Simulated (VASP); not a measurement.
Here is a VASP 6.6.1 calculation.

Contents of INCAR:

```
SYSTEM = V
PREC = Accurate
ENCUT = 520
EDIFF = 1E-8
ISMEAR = -1
SIGMA = 0.05
LREAL = .FALSE.
LASPH = .TRUE.
NELM = 150
ALGO = Normal
ISIF = 2
LWAVE = .FALSE.
LCHARG = .FALSE.
ISPIN = 2
MAGMOM = 1.5
LORBIT = 11
LMAXMIX = 4
GGA = PE
LEFG = .TRUE.
NBANDS = 16
```

The input KPOINTS:

```
regular mesh
0
G
  19 19 19
  0 0 0
```

File POSCAR:

```
V
1.0
    0.0000000000      1.8759382356      1.8759382356
    1.8759382356      0.0000000000      1.8759382356
    1.8759382356      1.8759382356      0.0000000000
V
1
Direct
    0.0000000000      0.0000000000      0.0000000000
```

Potentials or basis: VASP PAW PBE potentials, release 64 (V_sv).

Run with:

```bash
$ cat potpaw_PBE.64/V_sv/POTCAR > POTCAR
$ mpirun -np 1 vasp_std > vasp.out
```

(1) Predict the pressure.

(2) Predict the net moment.

Results:

(1) 10.3 GPa.

(2) 0.00 μB per cell.

Caveat: without QUAD_EFG the Cq values of the log hold for a quadrupole moment of 1 mb, not for the nuclei.

Timing: the VASP run behind this needed 38 s on one MPI rank of Intel Xeon 6975P-C (Granite Rapids). The host was shared, so the time is rough.
